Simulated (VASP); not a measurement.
# Al4B3P (Pm-3m) in VASP: relaxation of cell and atoms with PBE

Aim: the relaxation of cell and atoms of Al4B3P with PBE.

All numbers are computed with VASP 6.6.1; they aren't measurements. Logs are shortened: lines on timing, memory, paths and dates and some standing lists are left out, and cuts for length are marked.

## 1. The cell of the first run

It takes space group Pm-3m (No. 221, cubic). Conventional cell: a = 4.868 Å, b = 4.868 Å, c = 4.868 Å, α = 90.00°, β = 90.00°, γ = 90.00°. Within 3.2 Å of Al (site symmetry 4/mmm) lie 4 B at 2.43 Å and 2 P at 2.43 Å. Al (site symmetry m-3m) has 6 B at 2.43 Å within 3.2 Å. B (site symmetry 4/mmm) has 6 Al at 2.43 Å within 3.2 Å. P (site symmetry m-3m) has 6 Al at 2.43 Å within 3.2 Å.

The cell was generated, and may not be a known phase.

## 2. Relaxation of cell and atoms, PBE

INCAR

```
SYSTEM = Al4B3P
PREC = Accurate ; ENCUT = 500
EDIFF = 1E-7 ; ISMEAR = 0
SIGMA = 0.2 ; LREAL = .FALSE.
LASPH = .TRUE. ; NELM = 120
ALGO = Normal ; ISIF = 3
LWAVE = .FALSE. ; LCHARG = .FALSE.
GGA = PE ; IBRION = 2
NSW = 36 ; EDIFFG = -0.08
GGA_COMPAT = .FALSE. ; NELMIN = 4
```

KPOINTS

```
regular mesh
0
G
  4 4 4
  0 0 0
```

POSCAR

```
Al4B3P
1.0
    4.8682208700      0.0000000000      0.0000000000
    0.0000000000      4.8682208700      0.0000000000
    0.0000000000      0.0000000000      4.8682208700
Al B P
4 3 1
Direct
    0.5000000000      0.0000000000      0.0000000000
    0.0000000000      0.5000000000      0.0000000000
    0.0000000000      0.0000000000      0.5000000000
    0.5000000000      0.5000000000      0.5000000000
    0.0000000000      0.5000000000      0.5000000000
    0.5000000000      0.0000000000      0.5000000000
    0.5000000000      0.5000000000      0.0000000000
    0.0000000000      0.0000000000      0.0000000000
```

Potentials or basis: VASP PAW PBE potentials, release 64 (Al, B, P).

Command:

```console
$ cat potpaw_PBE.64/Al/POTCAR potpaw_PBE.64/B/POTCAR potpaw_PBE.64/P/POTCAR > POTCAR
$ mpirun -np 1 vasp_std > vasp.out
```

OUTCAR:

```text
SYSTEM = Al4B3P
   PREC = Accurate
   ENCUT = 500
   EDIFF = 1E-7
   ISMEAR = 0
   LREAL = .FALSE.
   LASPH = .TRUE.
   NELM = 120
   ISIF = 3
   GGA = PE
   IBRION = 2
   NSW = 36
   EDIFFG = -0.08
   NELMIN = 4

 ion  position               nearest neighbor table
   1  0.500  0.000  0.000-   6 2.43   7 2.43   8 2.43   6 2.43   7 2.43   8 2.43
   2  0.000  0.500  0.000-   5 2.43   7 2.43   8 2.43   5 2.43   8 2.43   7 2.43
   3  0.000  0.000  0.500-   5 2.43   6 2.43   8 2.43   8 2.43   5 2.43   6 2.43
   4  0.500  0.500  0.500-   5 2.43   6 2.43   7 2.43   7 2.43   6 2.43   5 2.43
   5  0.000  0.500  0.500-   2 2.43   3 2.43   4 2.43   2 2.43   3 2.43   4 2.43
   6  0.500  0.000  0.500-   1 2.43   3 2.43   4 2.43   1 2.43   4 2.43   3 2.43
   7  0.500  0.500  0.000-   1 2.43   2 2.43   4 2.43   4 2.43   1 2.43   2 2.43
   8  0.000  0.000  0.000-   1 2.43   2 2.43   3 2.43   3 2.43   2 2.43   1 2.43

  LATTYP: Found a simple cubic cell.
 ALAT       =     4.8682208700

  Lattice vectors:

 A1 = (   4.8682208700,   0.0000000000,   0.0000000000)
 A2 = (   0.0000000000,   4.8682208700,   0.0000000000)
 A3 = (   0.0000000000,   0.0000000000,   4.8682208700)

Analysis of symmetry for initial positions (statically):
=====================================================================
 Subroutine PRICEL returns:
 Original cell was already a primitive cell.

 Routine SETGRP: Setting up the symmetry group for a
 simple cubic supercell.

 Subroutine GETGRP returns: Found 48 space group operations
 (whereof 48 operations were pure point group operations)
 out of a pool of 48 trial point group operations.

The static configuration has the point symmetry O_h .

Analysis of symmetry for dynamics (positions and initial velocities):
=====================================================================
 Subroutine PRICEL returns:
 Original cell was already a primitive cell.

 Routine SETGRP: Setting up the symmetry group for a
 simple cubic supercell.

 Subroutine GETGRP returns: Found 48 space group operations
 (whereof 48 operations were pure point group operations)
 out of a pool of 48 trial point group operations.

The dynamic configuration has the point symmetry O_h .

 Subroutine INISYM returns: Found 48 space group operations
 (whereof 48 operations are pure point group operations),
 and found     1 'primitive' translations

----------------------------------------------------------------------------------------

                                     Primitive cell

  volume of cell :     115.3748

  direct lattice vectors                    reciprocal lattice vectors
     4.868220870  0.000000000  0.000000000     0.205413852  0.000000000  0.000000000
[... 78 lines left out ...]
   LNONCOLLINEAR =      F non collinear calculations
   LSORBIT =      F    spin-orbit coupling
   LASPH  =      T    aspherical Exc in radial PAW
   ENCUT  =  500.0 eV  36.75 Ry    6.06 a.u.   8.88  8.88  8.88*2*pi/ulx,y,z
   NELM   =    120;   NELMIN=  4; NELMDL= -5     # of ELM steps
   EDIFF  = 0.1E-06   stopping-criterion for ELM
   LREAL  =      F    real-space projection
   EDIFFG = -.8E-01   stopping-criterion for IOM
   NSW    =     36    number of steps for IOM
   IBRION =      2    ionic relax: 0-MD 1-quasi-New 2-CG
   NFREE  =      1    steps in history (QN), initial steepest desc. (CG)
   ISIF   =      3    stress and relaxation
   ISYM   =      2    0-nonsym 1-usesym 2-fastsym
   POTIM  = 0.5000    time-step for ionic-motion
   TEBEG  =    0.0;   TEEND  =   0.0 temperature during run
   PSTRESS=    0.0 pullay stress
   NELECT =      26.0000    total number of electrons
   NUPDOWN=      -1.0000    fix difference up-down
   EMIN   =  10.00;   EMAX   =-10.00  energy-range for DOS
   EFERMI =   0.00;   METHOD = LEGACY
   ISMEAR =     0;   SIGMA  =   0.20  broadening in eV -4-tet -1-fermi 0-gaus
   EFERMI_NEDOS =   21; number of points for ismear=-14 and -15
   IALGO  =     38    algorithm
   IMIX   =      4    mixing-type and parameters
     AMIX     =   0.40;   BMIX     =  1.00
     AMIX_MAG =   1.60;   BMIX_MAG =  1.00
  volume/ion in A,a.u.               =      14.42        97.32
  Fermi-wavevector in a.u.,A,eV,Ry     =   0.996236  1.882614 13.503601  0.992487
  Thomas-Fermi vector in A             =   2.128311
   LORBIT       =      0    0 simple, 1 ext, 2 COOP (PROOUT), +10 PAW based schemes
   GGA     = PE    functional components
   LHFCALC =     F    Hartree Fock is set to
   AEXX    =    0.0000 exact exchange contribution
   IVDW    =     0    specifies the selected vdW correction
   LEPSILON=     F    determine dielectric tensor
   LRPA    =     F    only Hartree local field effects (RPA)
 conjugate gradient relaxation of ions
 non-spin polarized calculation
 Gauss-broadening in eV      SIGMA  =   0.20
  energy-cutoff  :      500.00
  volume of cell :      115.37
 maximum number of plane-waves:      3016
 NGX is ok and might be reduce to    36

--------------------------------------- Ionic step        1  -------------------------------------------

 number of electron      25.9999997 magnetization

 Free energy of the ion-electron system (eV)
  ---------------------------------------------------
  ext. energy  EPLUGINS =         0.00000000
  ---------------------------------------------------
  free energy    TOTEN  =       -36.40841094 eV

  energy without entropy =      -36.38142532  energy(sigma->0) =      -36.39491813

------------------------ aborting loop because EDIFF is reached ----------------------------------------

  FORCE on cell =-STRESS in cart. coord.  units (eV):
  Direction    XX          YY          ZZ          XY          YZ          ZX
  --------------------------------------------------------------------------------------
  -------------------------------------------------------------------------------------
  Total       -7.2036918     -7.2036918     -7.2036918      0.0000000      0.0000000      0.0000000
  in kB     -100.0356705   -100.0356705   -100.0356705      0.0000000      0.0000000      0.0000000
  external PRESSURE =    -100.0356705 kB  Pullay stress =       0.0000000 kB
[... 71 lines left out ...]
--------------------------------------- Ionic step        3  -------------------------------------------

 number of electron      26.0000004 magnetization

 Free energy of the ion-electron system (eV)
  ---------------------------------------------------
  ext. energy  EPLUGINS =         0.00000000
  ---------------------------------------------------
  free energy    TOTEN  =       -36.79961353 eV

  energy without entropy =      -36.77310099  energy(sigma->0) =      -36.78635726

 E-fermi :   7.0653     XC(G=0): -10.6606

 val. band max:        6.7263987861   @ k =   0.2500   0.2500   0.0000
 cond. band min:       7.0863040547   @ k =   0.2500   0.2500   0.2500
 fundamental gap:      0.3599052686
 Fermi energy:         7.0653303859

 k-point     1 :       0.0000    0.0000    0.0000
  band No.  band energies     occupation
      1      -5.9125      2.00000
      2      -1.3958      2.00000
      3       0.9423      2.00000
      4       0.9423      2.00000
      5       1.2160      2.00000
      6       1.2160      2.00000
[... 234 lines left out ...]
  FREE ENERGIE OF THE ION-ELECTRON SYSTEM (eV)
  ---------------------------------------------------
  free  energy   TOTEN  =       -36.7996135274 eV

  energy  without entropy=      -36.7731009904  energy(sigma->0) =      -36.78635726

 reached required accuracy - stopping structural energy minimisation
```

Run time: 43 s. Hardware: 1 thread of Intel Xeon 8481C, shared host; peak memory 0.21 GiB.

Results:

```yaml
Free_energy: -36.7996 eV
Relaxed_volume: 12.99 Å³/atom
Relaxed_cell: a = 4.701 Å, b = 4.701 Å, c = 4.701 Å, α = 90.00°, β = 90.00°, γ = 90.00°
Space_group_after_relaxing_to_0.1_Å: Pm-3m (No. 221)
Energy_gained_by_relaxing: 48.9 meV/atom
Ionic_steps: 3
Pressure_after_relaxing: 0.0 GPa
Band_gap_on_the_k_mesh: zero (bands 13 and 14 overlap by 2.36 eV)
```

The path:
```csv
step,energy change (eV),largest force (eV/Å),pressure (GPa),volume (Å³)
1,0.0000,0.0000,-10.00,115.37
2,-0.3591,0.0000,3.60,100.98
3,-0.3912,0.0000,0.03,103.89
```

Final structure:
```yaml
crystal:
  lattice:
    - [4.70102, 0.00000, 0.00000]
    - [0.00000, 4.70102, 0.00000]
    - [0.00000, 0.00000, 4.70102]
  atoms:
    - { symbol: Al, position: [0.50000, 0.00000, 0.00000] }
    - { symbol: Al, position: [0.00000, 0.50000, 0.00000] }
    - { symbol: Al, position: [0.00000, 0.00000, 0.50000] }
    - { symbol: Al, position: [0.50000, 0.50000, 0.50000] }
    - { symbol: B, position: [0.00000, 0.50000, 0.50000] }
    - { symbol: B, position: [0.50000, 0.00000, 0.50000] }
    - { symbol: B, position: [0.50000, 0.50000, 0.00000] }
    - { symbol: P, position: [0.00000, 0.00000, 0.00000] }
```

The gap in the log of VASP goes by the Fermi energy; the results here count the filled bands.